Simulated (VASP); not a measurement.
# Ag in VASP: single point with LDA

Aim: the single point of Ag with LDA.

All numbers are computed with VASP 6.6.1; they aren't measurements. Logs are shortened: lines on timing, memory, paths and dates and some standing lists are left out, and cuts for length are marked.

### Step 1. The cell of the first run

The cell holds a wire or tube with vacuum around it, 1 atom: a = 6.928 Å, b = 2.828 Å, c = 16.000 Å, α = 90.00°, β = 90.00°, γ = 90.00°.

### Step 2. Single point, LDA

Input file POSCAR:

```
Ag
1.0
    6.9282389536      0.0000000000      0.0000000000
    0.0000000000      2.8284417087      0.0000000000
    0.0000000000      0.0000000000     16.0000000000
Ag
1
Direct
    0.0000000000      0.0000000000      0.5000000000
```

Input file INCAR.step1:

```
PREC     = Accurate       # precision mode
ENCUT    = 400            # plane-wave cutoff, eV
EDIFF    = 1E-6           # SCF threshold, eV
ISMEAR   = -1             # smearing method
SIGMA    = 0.05           # smearing width, eV
LREAL    = F              # projectors in reciprocal space
LASPH    = T              # aspherical terms in the spheres
NELM     = 120            # most SCF steps
ALGO     = Normal         # electronic algorithm
ISIF     = 2              # what is computed and relaxed
LWAVE    = F              # write WAVECAR
LCHARG   = T              # write CHGCAR
LMAXMIX  = 4              # l up to which the mixer works
LDIPOL   = T            
IDIPOL   = 3            
DIPOL    = 0.5 0.5 0.500
GGA      = CA             # functional
NBANDS   = 12             # bands
GGA_COMPAT= F            
NEDOS    = 2001           # points of the DOS
LORBIT   = 11             # projections on sites
NELMDL   = -8
```

Input file KPOINTS.step1:

```
regular mesh
0
Gamma
  6 13 1
```

Input file INCAR.step2:

```
PREC     = Accurate       # precision mode
ENCUT    = 400            # plane-wave cutoff, eV
EDIFF    = 1E-6           # SCF threshold, eV
ISMEAR   = -5             # smearing method
SIGMA    = 0.05           # smearing width, eV
LREAL    = F              # projectors in reciprocal space
LASPH    = T              # aspherical terms in the spheres
NELM     = 120            # most SCF steps
ALGO     = Normal         # electronic algorithm
ISIF     = 2              # what is computed and relaxed
LWAVE    = F              # write WAVECAR
LCHARG   = F              # write CHGCAR
LMAXMIX  = 4              # l up to which the mixer works
LDIPOL   = T            
IDIPOL   = 3            
DIPOL    = 0.5 0.5 0.500
GGA      = CA             # functional
LORBIT   = 11             # projections on sites
NBANDS   = 12             # bands
NEDOS    = 2001           # points of the DOS
ICHARG   = 11             # starting density
GGA_COMPAT= F            
NELMDL   = -8
```

Input file KPOINTS.step2:

```
regular mesh
0
Gamma
  9 20 1
```

Potentials or basis: VASP PAW LDA potentials, release 64 (Ag).

Run with:

```sh
cat potpaw_LDA.64/Ag/POTCAR > POTCAR
cp INCAR.step1 INCAR
cp KPOINTS.step1 KPOINTS
mpirun -np 1 vasp_std > vasp.out
cp INCAR.step2 INCAR
cp KPOINTS.step2 KPOINTS
mpirun -np 1 vasp_std > vasp.out
```

OUTCAR:

```text
PREC = Accurate
   ENCUT = 400
   EDIFF = 1E-6
   ISMEAR = -5
   LREAL = F
   LASPH = T
   NELM = 120
   ISIF = 2
   GGA = CA
   LORBIT = 11
   ICHARG = 11
   NELMDL = -8

 ion  position               nearest neighbor table
   1  0.000  0.000  0.500-

  LATTYP: Found a simple orthorhombic cell.
 ALAT       =     2.8284417087
 B/A-ratio  =     2.4494897428
 C/A-ratio  =     5.6568250817

  Lattice vectors:

 A1 = (   0.0000000000,  -2.8284417087,   0.0000000000)
 A2 = (   6.9282389536,   0.0000000000,   0.0000000000)
 A3 = (   0.0000000000,   0.0000000000,  16.0000000000)

Analysis of symmetry for initial positions (statically):
=====================================================================
 Subroutine PRICEL returns:
 Original cell was already a primitive cell.

 Routine SETGRP: Setting up the symmetry group for a
 simple orthorhombic supercell.

 Subroutine GETGRP returns: Found  8 space group operations
 (whereof  8 operations were pure point group operations)
 out of a pool of  8 trial point group operations.

The static configuration has the point symmetry D_2h.

Analysis of symmetry for dynamics (positions and initial velocities):
=====================================================================
 Subroutine PRICEL returns:
 Original cell was already a primitive cell.

 Routine SETGRP: Setting up the symmetry group for a
 simple orthorhombic supercell.

 Subroutine GETGRP returns: Found  8 space group operations
 (whereof  8 operations were pure point group operations)
 out of a pool of  8 trial point group operations.

The dynamic configuration has the point symmetry D_2h.

 Subroutine INISYM returns: Found  8 space group operations
 (whereof  8 operations are pure point group operations),
 and found     1 'primitive' translations

----------------------------------------------------------------------------------------

                                     Primitive cell

  volume of cell :     313.5379

  direct lattice vectors                    reciprocal lattice vectors
     6.928238954  0.000000000  0.000000000     0.144336823  0.000000000  0.000000000
     0.000000000  2.828441709  0.000000000     0.000000000  0.353551568  0.000000000
     0.000000000  0.000000000 16.000000000     0.000000000  0.000000000  0.062500000

  length of vectors
     6.928238954  2.828441709 16.000000000     0.144336823  0.353551568  0.062500000

  position of ions in fractional coordinates (direct lattice)
     0.000000000  0.000000000  0.500000000

  ion indices of the primitive-cell ions
   primitive index   ion index
                 1           1

----------------------------------------------------------------------------------------

 KPOINTS: regular mesh

Automatic generation of k-mesh.
 Grid dimensions read from file:
 generate k-points for:    9   20    1

 Generating k-lattice:

  Cartesian coordinates                     Fractional coordinates (reciprocal lattice)
     0.016037425  0.000000000  0.000000000     0.111111111  0.000000000  0.000000000
     0.000000000  0.017677578  0.000000000     0.000000000  0.050000000  0.000000000
     0.000000000  0.000000000  0.062500000     0.000000000  0.000000000  1.000000000

  Length of vectors
     0.016037425  0.017677578  0.062500000

  Shift w.r.t. Gamma in fractional coordinates (k-lattice)
     0.000000000  0.000000000  0.000000000

 TETIRR: Found    510 inequivalent tetrahedra from     1080

 Subroutine IBZKPT returns following result:
 ===========================================

 Found     55 irreducible k-points:

 Following reciprocal coordinates:
            Coordinates               Weight
  0.000000  0.000000  0.000000      1.000000
  0.111111  0.000000  0.000000      2.000000
  0.222222  0.000000  0.000000      2.000000
  0.333333  0.000000  0.000000      2.000000
  0.444444  0.000000  0.000000      2.000000
  0.000000  0.050000  0.000000      2.000000
[... 16 lines left out ...]
  0.222222  0.200000  0.000000      4.000000
  0.333333  0.200000  0.000000      4.000000
 [... further k-points ...]
   k-points           NKPTS =     55   k-points in BZ     NKDIM =     55   number of bands    NBANDS=     12
   number of dos      NEDOS =   2001   number of ions     NIONS =      1
   total plane-waves  NPLWV =  93312
   dimension x,y,z NGX =    48 NGY =   18 NGZ =  108
   dimension x,y,z NGXF=    96 NGYF=   36 NGZF=  216
   ions per type =               1
   NGX,Y,Z   is equivalent  to a cutoff of  11.52, 10.58, 11.22 a.u.
   NGXF,Y,Z  is equivalent  to a cutoff of  23.04, 21.16, 22.44 a.u.
 SYSTEM =  unknown system
   PREC   = accura    normal or accurate (medium, high low for compatibility)
   ISTART =      0    job   : 0-new  1-cont  2-samecut
   ICHARG =     11    charge: 1-file 2-atom 10-const
   ISPIN  =      1    spin polarized calculation?
   LNONCOLLINEAR =      F non collinear calculations
   LSORBIT =      F    spin-orbit coupling
   LASPH  =      T    aspherical Exc in radial PAW
   ENCUT  =  400.0 eV  29.40 Ry    5.42 a.u.  11.30  4.61 26.09*2*pi/ulx,y,z
   NELM   =    120;   NELMIN=  2; NELMDL= -8     # of ELM steps
   EDIFF  = 0.1E-05   stopping-criterion for ELM
   LREAL  =      F    real-space projection
   EDIFFG = 0.1E-04   stopping-criterion for IOM
   NSW    =      0    number of steps for IOM
   IBRION =     -1    ionic relax: 0-MD 1-quasi-New 2-CG
   NFREE  =      0    steps in history (QN), initial steepest desc. (CG)
   ISIF   =      2    stress and relaxation
   ISYM   =      2    0-nonsym 1-usesym 2-fastsym
   POTIM  = 0.5000    time-step for ionic-motion
   TEBEG  =    0.0;   TEEND  =   0.0 temperature during run
   PSTRESS=    0.0 pullay stress
   NELECT =      11.0000    total number of electrons
   NUPDOWN=      -1.0000    fix difference up-down
   EMIN   =  10.00;   EMAX   =-10.00  energy-range for DOS
   EFERMI =   0.00;   METHOD = LEGACY
   ISMEAR =    -5;   SIGMA  =   0.05  broadening in eV -4-tet -1-fermi 0-gaus
   EFERMI_NEDOS =   21; number of points for ismear=-14 and -15
   IALGO  =     38    algorithm
   IMIX   =      4    mixing-type and parameters
     AMIX     =   0.40;   BMIX     =  1.00
     AMIX_MAG =   1.60;   BMIX_MAG =  1.00
  volume/ion in A,a.u.               =     313.54      2115.86
  Fermi-wavevector in a.u.,A,eV,Ry     =   0.535931  1.012763  3.907896  0.287222
  Thomas-Fermi vector in A             =   1.561020
   LORBIT       =     11    0 simple, 1 ext, 2 COOP (PROOUT), +10 PAW based schemes
   GGA     = CA    functional components
   LHFCALC =     F    Hartree Fock is set to
   AEXX    =    0.0000 exact exchange contribution
   IVDW    =     0    specifies the selected vdW correction
   LEPSILON=     F    determine dielectric tensor
   LRPA    =     F    only Hartree local field effects (RPA)
 non-spin polarized calculation
 Fermi weights with tetrahedron method with Bloechl corrections
  energy-cutoff  :      400.00
  volume of cell :      313.54
 maximum number of plane-waves:      5735
 NGX is ok and might be reduce to    48

 number of electron      11.0000008 magnetization

 dipolmoment           0.000000      0.000000      0.000000 electrons x Angstroem

 Free energy of the ion-electron system (eV)
  ---------------------------------------------------
  ext. energy  EPLUGINS =         0.00000000
  ---------------------------------------------------
  free energy    TOTEN  =        -1.58680821 eV

  energy without entropy =       -1.58680821  energy(sigma->0) =       -1.58680821

 E-fermi :  -4.6859     XC(G=0):  -1.6484

 val. band max:       -4.6924181144   @ k =   0.2222   0.2500   0.0000
 cond. band min:      -4.6764894639   @ k =   0.3333   0.2500   0.0000
 fundamental gap:      0.0159286505
 Fermi energy:        -4.6859389294

 k-point     1 :       0.0000    0.0000    0.0000
  band No.  band energies     occupation
      1      -8.7625      2.00000
      2      -7.3362      2.00000
      3      -7.3341      2.00000
      4      -6.7258      2.00000
      5      -6.7258      2.00000
      6      -5.6694      2.00000
      7      -1.4782      0.00000
      8      -1.0366      0.00000
      9       0.4787      0.00000
     10       1.1695      0.00000
     11       1.3811      0.00000
     12       1.9862      0.00000

 k-point     2 :       0.1111    0.0000    0.0000
  band No.  band energies     occupation
      1      -8.7625      2.00000
      2      -7.3359      2.00000
      3      -7.3342      2.00000
      4      -6.7258      2.00000
      5      -6.7258      2.00000
      6      -5.6635      2.00000
      7      -1.4641      0.00000
      8      -1.1488      0.00000
      9       0.5530      0.00000
     10       1.3123      0.00000
     11       1.3835      0.00000
     12       2.0438      0.00000

 k-point     3 :       0.2222    0.0000    0.0000
  band No.  band energies     occupation
      1      -8.7624      2.00000
      2      -7.3350      2.00000
      3      -7.3345      2.00000
      4      -6.7258      2.00000
      5      -6.7257      2.00000
      6      -5.6483      2.00000
      7      -1.4269      0.00000
      8      -1.3787      0.00000
      9       0.7135      0.00000
     10       1.3618      0.00000
     11       1.6512      0.00000
     12       2.1922      0.00000
[... 286 lines left out ...]
 k-point    23 :       0.2222    0.2000    0.0000
  band No.  band energies     occupation
      1      -7.9581      2.00000
      2      -7.2605      2.00000
      3      -7.2602      2.00000
      4      -7.2045      2.00000
      5      -7.2043      2.00000
      6      -5.0686      2.04510
      7      -0.4619      0.00000
      8      -0.4128      0.00000
      9       1.4625      0.00000
     10       2.1467      0.00000
     11       2.4026      0.00000
     12       2.9369      0.00000

 k-point    24 :       0.3333    0.2000    0.0000
  band No.  band energies     occupation
      1      -7.9581      2.00000
      2      -7.2605      2.00000
      3      -7.2598      2.00000
      4      -7.2048      2.00000
      5      -7.2044      2.00000
      6      -5.0521      2.12119
      7      -0.6360      0.00000
      8      -0.4096      0.00000
      9       1.6725      0.00000
     10       2.0288      0.00000
     11       2.6498      0.00000
     12       2.8347      0.00000

 [... further k-points ...]

------------------------ aborting loop because EDIFF is reached ----------------------------------------

 vacuum level on the upper side and lower side of the slab       (xc-potential included)        -0.069        -0.069

  FORCE on cell =-STRESS in cart. coord.  units (eV):
  Direction    XX          YY          ZZ          XY          YZ          ZX
  --------------------------------------------------------------------------------------
  -------------------------------------------------------------------------------------
  Total       -0.0577246     -2.5628568     -0.0469868     -0.0000000      0.0000000      0.0000000
  in kB       -0.2949723    -13.0961864     -0.2401023     -0.0000000      0.0000000      0.0000000
  external PRESSURE =      -4.5437537 kB  Pullay stress =       0.0000000 kB

 VOLUME and BASIS-vectors are now :
 -----------------------------------------------------------------------------
  energy-cutoff  :      400.00
  volume of cell :      313.54
      direct lattice vectors                 reciprocal lattice vectors
     6.928238954  0.000000000  0.000000000     0.144336823  0.000000000  0.000000000
     0.000000000  2.828441709  0.000000000     0.000000000  0.353551568  0.000000000
     0.000000000  0.000000000 16.000000000     0.000000000  0.000000000  0.062500000

 POSITION                                       TOTAL-FORCE (eV/Angst)
 -----------------------------------------------------------------------------------
      0.00000      0.00000      8.00000         0.000000      0.000000      0.000000
 -----------------------------------------------------------------------------------
    total drift:                                0.000000      0.000000      0.000000

  FREE ENERGIE OF THE ION-ELECTRON SYSTEM (eV)
  ---------------------------------------------------
  free  energy   TOTEN  =        -1.5868082055 eV

  energy  without entropy=       -1.5868082055  energy(sigma->0) =       -1.58680821

 vacuum level on the upper side and lower side of the slab         0.652         0.652

 total charge

# of ion       s       p       d       tot
------------------------------------------
    1        0.415   0.040   9.277   9.733
```

It took 85 s on 1 thread of Intel Xeon (Emerald Rapids), shared host; peak memory 0.29 GiB.

What came out:

```yaml
Valence_electrons_inside_the_program's_atomic_spheres: Ag 9.73
```

Levels at points of the mesh, in eV from the Fermi level:
| k point | band 2 | band 3 | band 4 | band 5 | band 6 | band 7 | band 8 | band 9 | band 10 | band 11 |
| --- | --- | --- | --- | --- | --- | --- | --- | --- | --- | --- |
| (0.00, 0.00, 0.00) | -2.65 | -2.65 | -2.04 | -2.04 | -0.98 | 3.21 | 3.65 | 5.16 | 5.86 | 6.07 |
| (0.00, 0.50, 0.00) | -3.24 | -2.43 | -2.43 | -1.87 | 3.53 | 4.67 | 7.65 | 8.05 | 9.15 | 9.67 |
